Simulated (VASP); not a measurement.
# InSb: single point with PBEsol

Crystal: InSb.

```
In Sb
1.0
     0.02817    3.25576    3.22759
     3.25576    0.02817    3.22759
     3.28392    3.28392    0.00000
In Sb
1 1
Cartesian
  0.0000 0.0000 0.0099
  1.6420 1.6420 1.6039
```

* Program: VASP 6.6.1
* Task: single point
* Functional: PBEsol
* Potentials or basis: VASP PAW PBE potentials, release 64 (In_d, Sb)
* Cutoff: 500 eV
* k mesh: 10 × 10 × 10
* Occupations: gaussian, width 0.01 eV
* Spin: no spin polarisation
* Dipole correction: no
* Further INCAR settings: ALGO = Normal; EDIFF = 1e-06; NBANDS = 16

The pressure is 0.6 GPa. The band gap on the k mesh is 0.02 eV.

Stress tensor (GPa, compression positive):
```
 0.48 -0.47  0.00
-0.47  0.48  0.00
 0.00  0.00  0.72
```

Levels at points of the mesh, in eV from the valence-band top:
```tsv
k point	band 5	band 6	band 7	band 8	band 9	band 10	band 11	band 12	band 13	band 14
(0.00, 0.00, 0.00)	-14.47	-10.74	-0.34	-0.10	0.00	0.02	2.85	2.89	2.97	5.53
(0.50, 0.00, 0.00)	-14.47	-9.36	-5.64	-1.12	-1.01	0.36	3.68	3.75	5.90	8.16
(0.50, 0.50, 0.00)	-14.46	-8.76	-5.93	-2.40	-2.24	1.09	1.32	8.02	8.10	8.67
(0.00, 0.00, 0.50)	-14.47	-9.40	-5.67	-1.00	-1.00	0.50	3.77	3.79	5.97	8.04
(0.50, 0.00, 0.50)	-14.46	-8.78	-5.96	-2.28	-2.27	1.25	1.26	7.99	8.06	8.66
```

It took 2.6 min on 1 thread of AMD EPYC 7R13 Processor (Zen 3), on a shared host, peak memory 0.31 GiB.

Caveat: semilocal functionals underestimate gaps, and a narrow one can read as zero; the PAW data sets were made with another functional, which shifts forces and pressure a little; spin-orbit coupling is left out, which moves the levels of the heavy elements. A k mesh can miss the band edges.
